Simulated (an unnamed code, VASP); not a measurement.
**CsI in VASP and in the unnamed code**

```
CELL_PARAMETERS angstrom
0.00000 3.92734 3.92734
3.92734 0.00000 3.92734
3.92734 3.92734 0.00000
ATOMIC_POSITIONS crystal
Cs 0.00000 0.00000 0.00000
I 0.50000 0.50000 0.50000
```

Alike in both runs: functional PBE; k mesh 6 × 6 × 6; occupations gaussian, width 0.02 eV; no spin polarisation.

The unnamed code relaxed the structure, and its values are those at the end. VASP's run is a single point on that final structure, the one shown.

```csv
,VASP,unnamed code
version,VASP 6.6.1,unnamed code
potentials or method,"VASP PAW PBE potentials, release 64 (Cs_sv, I), cutoff 500 eV","scalar-relativistic, plane waves, PAW"
valence electrons in the cell,16,26
```

```csv
,VASP,unnamed code,unnamed code less VASP
gap on the k mesh at the Fermi level (eV),3.86,3.87,+0.010
least direct gap on the mesh (eV),3.86,3.87,+0.010
pressure (GPa),0.0,0.0,-0.02
```

VASP's potentials hold 16 valence electrons a cell and the unnamed code's 26, so a difference there can come from the potentials and not from the codes.

Neither program's run includes spin-orbit coupling.

Cost of the runs:

- unnamed code: 11 s of wall time on 1 thread (processor not recorded), started by `dft run input.yaml --threads 1 --pin off --max-ram 2560MiB --backend cpu --events-out ev --progress --plain --runs-dir out`.

Each time is that of a single run on a shared host, so it is rough. The unnamed code's time covers its whole relaxation, of 4 steps. The unnamed code was a development build. These times show the scale of the cost.
